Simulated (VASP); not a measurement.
# AlAs: single point with PBE+D3(BJ)

System: AlAs, a slab with vacuum.

```
Al As
1.0
     4.03816    0.00000    0.00000
    -2.01908    3.49715    0.00000
     0.00000    0.00000   18.41728
Al As
2 2
Direct
  0.33333 0.66667 0.26924
  0.66667 0.33333 0.48798
  0.66667 0.33333 0.24434
  0.33333 0.66667 0.46308
```

```json
{"Program": "VASP 6.6.1", "Task": "single point", "Functional": "PBE", "Dispersion": "D3(BJ)", "Potentials or basis": "VASP PAW PBE potentials, release 64 (Al, As)", "Cutoff": "400 eV", "k mesh": "9 × 9 × 1", "Occupations": "gaussian, width 0.05 eV", "Spin": "no spin polarisation"}
```

* Largest force: 0.291 eV/Å
* Band gap on the k mesh: 0.95 eV (least direct gap 1.22 eV)
* Dispersion energy per atom: -0.184 eV

Forces in eV/Å, atoms in the order of the input:
```
Al   0.000  0.000  0.291
Al   0.000  0.000 -0.138
As   0.000  0.000  0.001
As   0.000  0.000 -0.154
```

Levels at points of the mesh, in eV from the valence-band top:
```
           k point  band 6  band 7  band 8  band 9  band 10  band 11
(0.00, 0.00, 0.00)   -1.52   -0.39   -0.39    0.95     1.93     2.86
```

It took 73 s on 1 thread of Intel Xeon 8481C, on a shared host, peak memory 0.3 GiB.
